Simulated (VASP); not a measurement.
# BeS (gw) (R3m) in VASP: single point with PBEsol

Aim: the single point of BeS (gw) with PBEsol.

Everything below comes from runs of VASP 6.6.1. Logs are shortened: lines on timing, memory, paths and dates and some standing lists are left out, and cuts for length are marked.

## Step 1: The cell of the first run

The structure is trigonal, space group R3m (No. 160). The conventional cell has a = 3.369 Å, b = 3.369 Å, c = 8.431 Å, α = 90.00°, β = 90.00°, γ = 120.00°. Be (site symmetry 3m) has 4 S at 2.07 to 2.09 Å within 2.7 Å. S (site symmetry 3m) has 4 Be at 2.07 to 2.09 Å within 2.7 Å.

## Step 2: Single point, PBEsol

The input, INCAR:

```
  PREC = Accurate
  ENCUT = 600
  EDIFF = 1E-6
  ISMEAR = 0
  SIGMA = 0.01
  LREAL = False
  LASPH = True
  NELM = 120
  ALGO = Normal
  ISIF = 2
  LWAVE = False
  LCHARG = False
  GGA = PS
  NBANDS = 11
  GGA_COMPAT = False
```

The input, KPOINTS:

```
regular mesh
0
Gamma
  6 6 6
```

The input, POSCAR:

```
BeS
1.0
    0.0340842952      2.4166669053      2.4166669053
    2.4166669053      0.0340842952      2.4166669053
    2.4166669053      2.4166669053      0.0340842952
Be S
1 1
Direct
    0.0008609719      0.0008609719      0.0008609719
    0.2491390281      0.2491390281      0.2491390281
```

Potentials or basis: VASP PAW PBE potentials, release 64 (Be, S).

Started as:

```console
> cat potpaw_PBE.64/Be/POTCAR potpaw_PBE.64/S/POTCAR > POTCAR
> mpirun -np 1 vasp_std > vasp.out
```

OUTCAR:

```text
PREC = Accurate
   ENCUT = 600
   EDIFF = 1E-6
   ISMEAR = 0
   LREAL = False
   LASPH = True
   NELM = 120
   ISIF = 2
   GGA = PS

 ion  position               nearest neighbor table
   1  0.001  0.001  0.001-   2 2.07   2 2.07   2 2.07   2 2.09
   2  0.249  0.249  0.249-   1 2.07   1 2.07   1 2.07   1 2.09

  LATTYP: Found a trigonal (rhomboedric) cell.
 ALAT       =     3.4178530690
 COS(alpha) =     0.5140527176

  Lattice vectors:

 A1 = (   0.0340842952,   2.4166669053,   2.4166669053)
 A2 = (   2.4166669053,   0.0340842952,   2.4166669053)
 A3 = (   2.4166669053,   2.4166669053,   0.0340842952)

Analysis of symmetry for initial positions (statically):
=====================================================================
 Subroutine PRICEL returns:
 Original cell was already a primitive cell.

 Routine SETGRP: Setting up the symmetry group for a
 trigonal (rhombohedral) supercell.

 Subroutine GETGRP returns: Found  6 space group operations
 (whereof  6 operations were pure point group operations)
 out of a pool of 12 trial point group operations.

The static configuration has the point symmetry C_3v.

Analysis of symmetry for dynamics (positions and initial velocities):
=====================================================================
 Subroutine PRICEL returns:
 Original cell was already a primitive cell.

 Routine SETGRP: Setting up the symmetry group for a
 trigonal (rhombohedral) supercell.

 Subroutine GETGRP returns: Found  6 space group operations
 (whereof  6 operations were pure point group operations)
 out of a pool of 12 trial point group operations.

The dynamic configuration has the point symmetry C_3v.

 Subroutine INISYM returns: Found  6 space group operations
 (whereof  6 operations are pure point group operations),
 and found     1 'primitive' translations

----------------------------------------------------------------------------------------

                                     Primitive cell

  volume of cell :      27.6309

  direct lattice vectors                    reciprocal lattice vectors
     0.034084295  2.416666905  2.416666905    -0.211325840  0.208386785  0.208386785
     2.416666905  0.034084295  2.416666905     0.208386785 -0.211325840  0.208386785
     2.416666905  2.416666905  0.034084295     0.208386785  0.208386785 -0.211325840

  length of vectors
     3.417853069  3.417853069  3.417853069     0.362641303  0.362641303  0.362641303

  position of ions in fractional coordinates (direct lattice)
     0.000860972  0.000860972  0.000860972
     0.249139028  0.249139028  0.249139028

  ion indices of the primitive-cell ions
   primitive index   ion index
                 1           1
                 2           2

----------------------------------------------------------------------------------------

 KPOINTS: regular mesh

Automatic generation of k-mesh.
 Grid dimensions read from file:
 generate k-points for:    6    6    6

 Generating k-lattice:

  Cartesian coordinates                     Fractional coordinates (reciprocal lattice)
    -0.035220973  0.034731131  0.034731131     0.166666667  0.000000000  0.000000000
     0.034731131 -0.035220973  0.034731131     0.000000000  0.166666667  0.000000000
     0.034731131  0.034731131 -0.035220973     0.000000000  0.000000000  0.166666667

  Length of vectors
     0.060440217  0.060440217  0.060440217

  Shift w.r.t. Gamma in fractional coordinates (k-lattice)
     0.000000000  0.000000000  0.000000000

 Subroutine IBZKPT returns following result:
 ===========================================

 Found     32 irreducible k-points:

 Following reciprocal coordinates:
            Coordinates               Weight
  0.000000  0.000000  0.000000      1.000000
  0.166667 -0.000000 -0.000000      6.000000
  0.333333  0.000000  0.000000      6.000000
  0.500000  0.000000 -0.000000      3.000000
  0.166667  0.166667 -0.000000      6.000000
  0.333333  0.166667  0.000000     12.000000
[... 16 lines left out ...]
  0.500000  0.500000  0.166667      6.000000
 -0.333333  0.500000  0.166667     12.000000
 [... further k-points ...]
   k-points           NKPTS =     32   k-points in BZ     NKDIM =     32   number of bands    NBANDS=     11
   number of dos      NEDOS =    301   number of ions     NIONS =      2
   total plane-waves  NPLWV =  21952
   dimension x,y,z NGX =    28 NGY =   28 NGZ =   28
   dimension x,y,z NGXF=    56 NGYF=   56 NGZF=   56
   ions per type =               1   1
   NGX,Y,Z   is equivalent  to a cutoff of  13.62, 13.62, 13.62 a.u.
   NGXF,Y,Z  is equivalent  to a cutoff of  27.24, 27.24, 27.24 a.u.
 SYSTEM =  unknown system
   PREC   = accura    normal or accurate (medium, high low for compatibility)
   ISTART =      0    job   : 0-new  1-cont  2-samecut
   ICHARG =      2    charge: 1-file 2-atom 10-const
   ISPIN  =      1    spin polarized calculation?
   LNONCOLLINEAR =      F non collinear calculations
   LSORBIT =      F    spin-orbit coupling
   LASPH  =      T    aspherical Exc in radial PAW
   ENCUT  =  600.0 eV  44.10 Ry    6.64 a.u.   6.83  6.83  6.83*2*pi/ulx,y,z
   NELM   =    120;   NELMIN=  2; NELMDL= -5     # of ELM steps
   EDIFF  = 0.1E-05   stopping-criterion for ELM
   LREAL  =      F    real-space projection
   EDIFFG = 0.1E-04   stopping-criterion for IOM
   NSW    =      0    number of steps for IOM
   IBRION =     -1    ionic relax: 0-MD 1-quasi-New 2-CG
   NFREE  =      0    steps in history (QN), initial steepest desc. (CG)
   ISIF   =      2    stress and relaxation
   ISYM   =      2    0-nonsym 1-usesym 2-fastsym
   POTIM  = 0.5000    time-step for ionic-motion
   TEBEG  =    0.0;   TEEND  =   0.0 temperature during run
   PSTRESS=    0.0 pullay stress
   NELECT =       8.0000    total number of electrons
   NUPDOWN=      -1.0000    fix difference up-down
   EMIN   =  10.00;   EMAX   =-10.00  energy-range for DOS
   EFERMI =   0.00;   METHOD = LEGACY
   ISMEAR =     0;   SIGMA  =   0.01  broadening in eV -4-tet -1-fermi 0-gaus
   EFERMI_NEDOS =   21; number of points for ismear=-14 and -15
   IALGO  =     38    algorithm
   IMIX   =      4    mixing-type and parameters
     AMIX     =   0.40;   BMIX     =  1.00
     AMIX_MAG =   1.60;   BMIX_MAG =  1.00
  volume/ion in A,a.u.               =      13.82        93.23
  Fermi-wavevector in a.u.,A,eV,Ry     =   1.083029  2.046627 15.958969  1.172951
  Thomas-Fermi vector in A             =   2.219085
   LORBIT       =      0    0 simple, 1 ext, 2 COOP (PROOUT), +10 PAW based schemes
   GGA     = PS    functional components
   LHFCALC =     F    Hartree Fock is set to
   AEXX    =    0.0000 exact exchange contribution
   IVDW    =     0    specifies the selected vdW correction
   LEPSILON=     F    determine dielectric tensor
   LRPA    =     F    only Hartree local field effects (RPA)
 non-spin polarized calculation
 Gauss-broadening in eV      SIGMA  =   0.01
  energy-cutoff  :      600.00
  volume of cell :       27.63
 maximum number of plane-waves:       942
   NGX = 13   NGY = 13   NGZ = 13

 number of electron       8.0000001 magnetization

 Free energy of the ion-electron system (eV)
  ---------------------------------------------------
  ext. energy  EPLUGINS =         0.00000000
  ---------------------------------------------------
  free energy    TOTEN  =       -10.55067332 eV

  energy without entropy =      -10.55067332  energy(sigma->0) =      -10.55067332

 E-fermi :   4.6322     XC(G=0): -10.0305

 val. band max:        4.5440061255   @ k =   0.0000   0.0000   0.0000
 cond. band min:       7.3275563134   @ k =   0.5000   0.5000   0.0000
 fundamental gap:      2.7835501880
 Fermi energy:         4.6322053596

 k-point     1 :       0.0000    0.0000    0.0000
  band No.  band energies     occupation
      1      -9.4561      2.00000
      2       4.3578      2.00000
      3       4.5440      2.00000
      4       4.5440      2.00000
      5       9.8059      0.00000
      6      10.1702      0.00000
      7      10.1702      0.00000
      8      10.5361      0.00000
      9      17.3414      0.00000
     10      17.3414      0.00000
     11      19.4058      0.00000

 k-point     2 :       0.1667   -0.0000   -0.0000
  band No.  band energies     occupation
      1      -9.1236      2.00000
      2       2.5416      2.00000
      3       4.0358      2.00000
      4       4.1772      2.00000
      5       9.9665      0.00000
      6      10.5586      0.00000
      7      10.7602      0.00000
      8      12.5462      0.00000
      9      16.2524      0.00000
     10      16.4004      0.00000
     11      18.9445      0.00000

 k-point     3 :       0.3333    0.0000    0.0000
  band No.  band energies     occupation
      1      -8.2831      2.00000
      2      -0.2711      2.00000
      3       3.5189      2.00000
      4       3.6210      2.00000
      5       9.9417      0.00000
      6      10.9744      0.00000
      7      11.1259      0.00000
      8      14.9178      0.00000
      9      16.9539      0.00000
     10      17.3061      0.00000
     11      18.7543      0.00000

 k-point     4 :       0.5000    0.0000   -0.0000
  band No.  band energies     occupation
      1      -7.6995      2.00000
      2      -1.5853      2.00000
      3       3.3123      2.00000
      4       3.3968      2.00000
      5       9.9095      0.00000
      6      10.8490      0.00000
      7      10.9851      0.00000
      8      15.5599      0.00000
      9      19.2343      0.00000
     10      19.8157      0.00000
     11      19.9359      0.00000
[... 239 lines left out ...]
 k-point    22 :      -0.1667    0.3333    0.1667
  band No.  band energies     occupation
      1      -7.6626      2.00000
      2      -0.1219      2.00000
      3       1.3463      2.00000
      4       2.4320      2.00000
      5      10.0767      0.00000
      6      11.3192      0.00000
      7      12.3024      0.00000
      8      14.8341      0.00000
      9      17.2304      0.00000
     10      19.3681      0.00000
     11      21.5530      0.00000

 k-point    23 :       0.5000    0.5000    0.1667
  band No.  band energies     occupation
      1      -7.3554      2.00000
      2      -0.3841      2.00000
      3       1.0215      2.00000
      4       2.1308      2.00000
      5       8.4301      0.00000
      6      10.5408      0.00000
      7      15.4500      0.00000
      8      15.6728      0.00000
      9      18.7502      0.00000
     10      19.7574      0.00000
     11      21.0934      0.00000

 k-point    24 :      -0.3333    0.5000    0.1667
  band No.  band energies     occupation
      1      -7.1015      2.00000
      2      -0.3168      2.00000
      3       0.8669      2.00000
      4       1.0973      2.00000
      5       9.4607      0.00000
      6      11.0852      0.00000
      7      14.5164      0.00000
      8      15.1547      0.00000
      9      19.0953      0.00000
     10      19.1827      0.00000
     11      21.7495      0.00000

 [... further k-points ...]

------------------------ aborting loop because EDIFF is reached ----------------------------------------

  FORCE on cell =-STRESS in cart. coord.  units (eV):
  Direction    XX          YY          ZZ          XY          YZ          ZX
  --------------------------------------------------------------------------------------
  -------------------------------------------------------------------------------------
  Total        0.4702776      0.4702776      0.4702776     -0.2134687     -0.2134687     -0.2134687
  in kB       27.2690702     27.2690702     27.2690702    -12.3779929    -12.3779929    -12.3779929
  external PRESSURE =      27.2690702 kB  Pullay stress =       0.0000000 kB

 VOLUME and BASIS-vectors are now :
 -----------------------------------------------------------------------------
  energy-cutoff  :      600.00
  volume of cell :       27.63
      direct lattice vectors                 reciprocal lattice vectors
     0.034084295  2.416666905  2.416666905    -0.211325840  0.208386785  0.208386785
     2.416666905  0.034084295  2.416666905     0.208386785 -0.211325840  0.208386785
     2.416666905  2.416666905  0.034084295     0.208386785  0.208386785 -0.211325840

 POSITION                                       TOTAL-FORCE (eV/Angst)
 -----------------------------------------------------------------------------------
      0.00419      0.00419      0.00419         0.000748      0.000748      0.000748
      1.21266      1.21266      1.21266        -0.000748     -0.000748     -0.000748
 -----------------------------------------------------------------------------------
    total drift:                               -0.000018     -0.000018     -0.000018

  FREE ENERGIE OF THE ION-ELECTRON SYSTEM (eV)
  ---------------------------------------------------
  free  energy   TOTEN  =       -10.5506733187 eV

  energy  without entropy=      -10.5506733187  energy(sigma->0) =      -10.55067332
```

Wall time 10 s (1 thread of Intel Xeon 6975P-C, shared host); peak memory 0.15 GiB.

Results:

- Free energy: -10.5507 eV
- Pressure: 2.7 GPa
- Band gap on the k mesh: 2.78 eV, indirect (least direct gap 5.26 eV)

Stress tensor (GPa, compression positive):
```
 2.73 -1.24 -1.24
-1.24  2.73 -1.24
-1.24 -1.24  2.73
```

Caveat: the PAW data sets were made with another functional, which shifts forces and pressure a little.
